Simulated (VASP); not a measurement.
Here is a VASP 6.6.1 calculation.

File INCAR:

```
  ALGO = Normal
  DIPOL = 0.5 0.5 0.501
  EDIFF = 1E-6
  ENCUT = 400
  GGA = PE
  GGA_COMPAT = F
  IDIPOL = 3
  ISIF = 2
  ISMEAR = 0
  IVDW = 12
  LASPH = T
  LCHARG = T
  LDIPOL = T
  LELF = T
  LREAL = F
  LVACPOTAV = T
  LVHAR = T
  LWAVE = F
  NBANDS = 18
  NELM = 120
  NELMDL = -8
  PREC = Accurate
  SIGMA = 0.02
```

KPOINTS

```
k-points
0
Gamma
  9 9 1
```

The input POSCAR:

```
GaPH2
1.0
    4.0330000000      0.0000000000      0.0000000000
   -2.0165000000      3.4926804534      0.0000000000
    0.0000000000      0.0000000000     32.0000000000
Ga P H
1 1 2
Direct
    0.3333333333      0.6666666667      0.5128722822
    0.6666666667      0.3333333333      0.4871424616
    0.3333333333      0.6666666667      0.5640546116
    0.6666666667      0.3333333333      0.4403983616
```

Potentials or basis: VASP PAW PBE potentials, release 64 (Ga_d, P, H).

Run with:

```console
$ cat potpaw_PBE.64/Ga_d/POTCAR potpaw_PBE.64/P/POTCAR potpaw_PBE.64/H/POTCAR > POTCAR
$ mpirun -np 1 vasp_std > vasp.out
```

(1) What does it give for the dispersion energy per atom?

(2) Estimate the band gap on the k mesh.

(3) Estimate the largest force.

Results:

(1) -0.081 eV.

(2) 2.04 eV.

(3) 1.261 eV/Å.

Cost: the PBE+D3(BJ) single point behind this (4 atoms in its input) needed 1.8 min of wall time on one MPI rank of Intel Xeon 8481C. The host was shared with other jobs, which can slow a run.
